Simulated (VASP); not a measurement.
# TeW2Se3 (an interface model) in VASP: single point with PBEsol+D3(BJ)

Aim: the single point of TeW2Se3 (an interface model) with PBEsol+D3(BJ).

All numbers are computed with VASP 6.6.1; they aren't measurements. Logs are shortened: lines on timing, memory, paths and dates and some standing lists are left out, and cuts for length are marked.

## 1. The cell of the first run

The cell holds layers of an interface, 6 atoms: a = 3.292 Å, b = 3.292 Å, c = 25.040 Å, α = 90.00°, β = 90.00°, γ = 120.00°.

## 2. Single point, PBEsol+D3(BJ)

INCAR reads:

```
PREC = Accurate
ENCUT = 400
EDIFF = 1E-6
ISMEAR = 0
SIGMA = 0.04
LREAL = F
LASPH = T
NELM = 120
ALGO = Normal
ISIF = 2
LWAVE = F
LCHARG = F
LDIPOL = T
IDIPOL = 3
DIPOL = 0.5 0.5 0.498
GGA = PS
IVDW = 12
NBANDS = 35
GGA_COMPAT = F
NELMDL = -8
```

KPOINTS reads:

```
regular mesh
0
Gamma
  12 12 1
```

POSCAR reads:

```
TeW2Se3
1.0
    3.2923707985      0.0000000000      0.0000000000
   -1.6461853993      2.8512767502      0.0000000000
    0.0000000000      0.0000000000     25.0400000000
Se W Te
3 2 1
Direct
    0.6666666667      0.3333333333      0.3073028808
    0.6666666667      0.3333333333      0.4397458745
    0.0000000000      0.0000000000      0.5540571202
    0.3333333333      0.6666666667      0.3736287967
    0.3333333333      0.6666666667      0.6196731638
    0.0000000000      0.0000000000      0.6956081383
```

Potentials or basis: VASP PAW PBE potentials, release 64 (Se, W_sv, Te).

Run with:

```
$ cat potpaw_PBE.64/Se/POTCAR potpaw_PBE.64/W_sv/POTCAR potpaw_PBE.64/Te/POTCAR > POTCAR
$ mpirun -np 1 vasp_std > vasp.out
```

OUTCAR:

```text
PREC = Accurate
   ENCUT = 400
   EDIFF = 1E-6
   ISMEAR = 0
   LREAL = F
   LASPH = T
   NELM = 120
   ISIF = 2
   GGA = PS
   IVDW = 12
   NELMDL = -8
 IVDW          = 12

 ion  position               nearest neighbor table
   1  0.667  0.333  0.307-   4 2.52   4 2.52   4 2.52
   2  0.667  0.333  0.440-   4 2.52   4 2.52   4 2.52
   3  0.000  0.000  0.554-   5 2.51   5 2.51   5 2.51
   4  0.333  0.667  0.374-   2 2.52   2 2.52   2 2.52   1 2.52   1 2.52   1 2.52
   5  0.333  0.667  0.620-   3 2.51   3 2.51   3 2.51   6 2.69   6 2.69   6 2.69
   6  0.000  0.000  0.696-   5 2.69   5 2.69   5 2.69

  LATTYP: Found a hexagonal cell.
 ALAT       =     3.2923707985
 C/A-ratio  =     7.6054616969

  Lattice vectors:

 A1 = (   3.2923707985,   0.0000000000,   0.0000000000)
 A2 = (  -1.6461853993,   2.8512767502,   0.0000000000)
 A3 = (   0.0000000000,   0.0000000000,  25.0400000000)

Analysis of symmetry for initial positions (statically):
=====================================================================
 Subroutine PRICEL returns:
 Original cell was already a primitive cell.

 Routine SETGRP: Setting up the symmetry group for a
 hexagonal supercell.

 Subroutine GETGRP returns: Found  6 space group operations
 (whereof  6 operations were pure point group operations)
 out of a pool of 24 trial point group operations.

The static configuration has the point symmetry C_3v.

Analysis of symmetry for dynamics (positions and initial velocities):
=====================================================================
 Subroutine PRICEL returns:
 Original cell was already a primitive cell.

 Routine SETGRP: Setting up the symmetry group for a
 hexagonal supercell.

 Subroutine GETGRP returns: Found  6 space group operations
 (whereof  6 operations were pure point group operations)
 out of a pool of 24 trial point group operations.

The dynamic configuration has the point symmetry C_3v.

 Subroutine INISYM returns: Found  6 space group operations
 (whereof  6 operations are pure point group operations),
 and found     1 'primitive' translations

----------------------------------------------------------------------------------------

                                     Primitive cell

  volume of cell :     235.0620

  direct lattice vectors                    reciprocal lattice vectors
     3.292370798  0.000000000  0.000000000     0.303732496  0.175360038  0.000000000
    -1.646185399  2.851276750  0.000000000     0.000000000  0.350720077  0.000000000
     0.000000000  0.000000000 25.040000000     0.000000000  0.000000000  0.039936102
[... 98 lines left out ...]
   NUPDOWN=      -1.0000    fix difference up-down
   EMIN   =  10.00;   EMAX   =-10.00  energy-range for DOS
   EFERMI =   0.00;   METHOD = LEGACY
   ISMEAR =     0;   SIGMA  =   0.04  broadening in eV -4-tet -1-fermi 0-gaus
   EFERMI_NEDOS =   21; number of points for ismear=-14 and -15
   IALGO  =     38    algorithm
   IMIX   =      4    mixing-type and parameters
     AMIX     =   0.40;   BMIX     =  1.00
     AMIX_MAG =   1.60;   BMIX_MAG =  1.00
  volume/ion in A,a.u.               =      39.18       264.38
  Fermi-wavevector in a.u.,A,eV,Ry     =   0.990106  1.871030 13.337932  0.980310
  Thomas-Fermi vector in A             =   2.121753
   LORBIT       =      0    0 simple, 1 ext, 2 COOP (PROOUT), +10 PAW based schemes
   GGA     = PS    functional components
   LHFCALC =     F    Hartree Fock is set to
   AEXX    =    0.0000 exact exchange contribution
   IVDW    =    12    specifies the selected vdW correction
   LEPSILON=     F    determine dielectric tensor
   LRPA    =     F    only Hartree local field effects (RPA)
 non-spin polarized calculation
 Gauss-broadening in eV      SIGMA  =   0.04
  energy-cutoff  :      400.00
  volume of cell :      235.06
 maximum number of plane-waves:      4317
 NGX is ok and might be reduce to    24
   NGX = 11   NGY = 11   NGZ = 81

 dipolmoment           0.000000      0.000000      0.000005 electrons x Angstroem

 number of electron      51.9999993 magnetization

 dipolmoment           0.000000      0.000000     -0.034978 electrons x Angstroem

 Free energy of the ion-electron system (eV)
  ---------------------------------------------------
  ext. energy  EPLUGINS =         0.00000000
  ---------------------------------------------------
  free energy    TOTEN  =       -45.18308687 eV

  energy without entropy =      -45.18308687  energy(sigma->0) =      -45.18308687

 E-fermi :   2.0584     XC(G=0):  -6.1842

 val. band max:        1.7908257558   @ k =   0.0000   0.0000   0.0000
 cond. band min:       2.6327546748   @ k =   0.1667   0.1667   0.0000
 fundamental gap:      0.8419289190
 Fermi energy:         2.0584393893

 k-point     1 :       0.0000    0.0000    0.0000
  band No.  band energies     occupation
      1     -72.6443      2.00000
      2     -72.4632      2.00000
      3     -36.8995      2.00000
      4     -36.7895      2.00000
      5     -36.7701      2.00000
      6     -36.7701      2.00000
[... 711 lines left out ...]
     34       6.2956      0.00000
     35       6.5009      0.00000

------------------------ aborting loop because EDIFF is reached ----------------------------------------

 vacuum level on the upper side and lower side of the slab       (xc-potential included)        -0.488         0.144

 Edisp (eV)   -2.38896

 E8    (eV) :    -1.6503

  FORCE on cell =-STRESS in cart. coord.  units (eV):
  Direction    XX          YY          ZZ          XY          YZ          ZX
  --------------------------------------------------------------------------------------
  -------------------------------------------------------------------------------------
  Total       0.33198     0.33198     0.30834    -0.00000     0.00000     0.00000
  in kB       2.26279     2.26279     2.10162    -0.00000     0.00000     0.00000
  external pressure =        2.21 kB  Pullay stress =        0.00 kB

 VOLUME and BASIS-vectors are now :
 -----------------------------------------------------------------------------
  energy-cutoff  :      400.00
  volume of cell :      235.06
      direct lattice vectors                 reciprocal lattice vectors
     3.292370798  0.000000000  0.000000000     0.303732496  0.175360038  0.000000000
    -1.646185399  2.851276750  0.000000000     0.000000000  0.350720077  0.000000000
     0.000000000  0.000000000 25.040000000     0.000000000  0.000000000  0.039936102

 POSITION                                       TOTAL-FORCE (eV/Angst)
 -----------------------------------------------------------------------------------
      1.64619      0.95043      7.69486         0.000000      0.000000     -0.061021
      1.64619      0.95043     11.01124         0.000000      0.000000      0.059802
      0.00000      0.00000     13.87359        -0.000000     -0.000000     -0.057846
     -0.00000      1.90085      9.35567        -0.000000     -0.000000     -0.000552
     -0.00000      1.90085     15.51662        -0.000000     -0.000000      0.016139
      0.00000      0.00000     17.41803         0.000000      0.000000      0.043479
 -----------------------------------------------------------------------------------
    total drift:                                0.000000     -0.000000      0.000486

  FREE ENERGIE OF THE ION-ELECTRON SYSTEM (eV)
  ---------------------------------------------------
  free  energy   TOTEN  =       -47.5720510887 eV

  energy  without entropy=      -47.5720510887  energy(sigma->0) =      -47.57205109

 vacuum level on the upper side and lower side of the slab         5.769         6.395
```

OSZICAR:

```text
N       E                     dE             d eps       ncg     rms          rms(c)
DAV:   1     0.390736818409E+03    0.39074E+03   -0.24487E+04  1610   0.106E+03
DAV:   2    -0.192858626676E+02   -0.41002E+03   -0.39746E+03  1646   0.293E+02
DAV:   3    -0.461816602122E+02   -0.26896E+02   -0.26549E+02  1676   0.724E+01
[... 20 lines left out ...]
DAV:  24    -0.451830652145E+02   -0.19890E-04   -0.98419E-07  1215   0.214E-03    0.168E-03
DAV:  25    -0.451830747466E+02   -0.95321E-05   -0.15661E-07  1030   0.140E-03    0.164E-03
DAV:  26    -0.451830841313E+02   -0.93847E-05   -0.56694E-07  1097   0.182E-03    0.620E-04
DAV:  27    -0.451830865385E+02   -0.24072E-05   -0.93184E-08   936   0.807E-04    0.123E-03
DAV:  28    -0.451830868679E+02   -0.32944E-06   -0.22323E-08   762   0.443E-04
   1 F= -.47572051E+02 E0= -.47572051E+02  d E =-.569921E-23
```

stdout:

```text
POSCAR found type information on POSCAR SeW Te
 POSCAR found :  3 types and       6 ions
 scaLAPACK will be used
 -----------------------------------------------------------------------------
|                                                                             |
|                                                                             |
|     You enforced a specific xc type in the INCAR file but a different       |
|     I HOPE YOU KNOW WHAT YOU ARE DOING!                                     |
|                                                                             |
 -----------------------------------------------------------------------------

 LDA part: xc-table for (Slater+PW92), standard interpolation
 POSCAR, INCAR and KPOINTS ok, starting setup
 FFT: planning ... GRIDC
 FFT: planning ... GRID_SOFT
 FFT: planning ... GRID
 WAVECAR not read
 entering main loop
```

Wall time 3.6 min (1 thread of Intel Xeon 8481C, shared host); peak memory 0.36 GiB.

What came out:

- Free energy: -47.5721 eV
- Largest force: 0.061 eV/Å
- Band gap on the k mesh: 0.84 eV (least direct gap 1.57 eV)
- Dispersion energy per atom: -0.398 eV

Forces on the atoms (eV/Å):
```
Se   0.000  0.000 -0.061
Se   0.000  0.000  0.060
Se   0.000  0.000 -0.058
W    0.000  0.000 -0.001
W    0.000  0.000  0.016
Te   0.000  0.000  0.043
```

Levels at points of the mesh, in eV from the valence-band top:
| k point | band 24 | band 25 | band 26 | band 27 | band 28 | band 29 |
| --- | --- | --- | --- | --- | --- | --- |
| (0.00, 0.00, 0.00) | -1.12 | -1.12 | 0.00 | 2.42 | 2.42 | 2.65 |
| (0.50, 0.00, 0.00) | -1.45 | -1.30 | -0.78 | 1.79 | 1.95 | 2.06 |

Caveat: the PAW data sets were made with another functional, which shifts forces and pressure a little; spin-orbit coupling is left out, which moves the levels of the heavy elements.
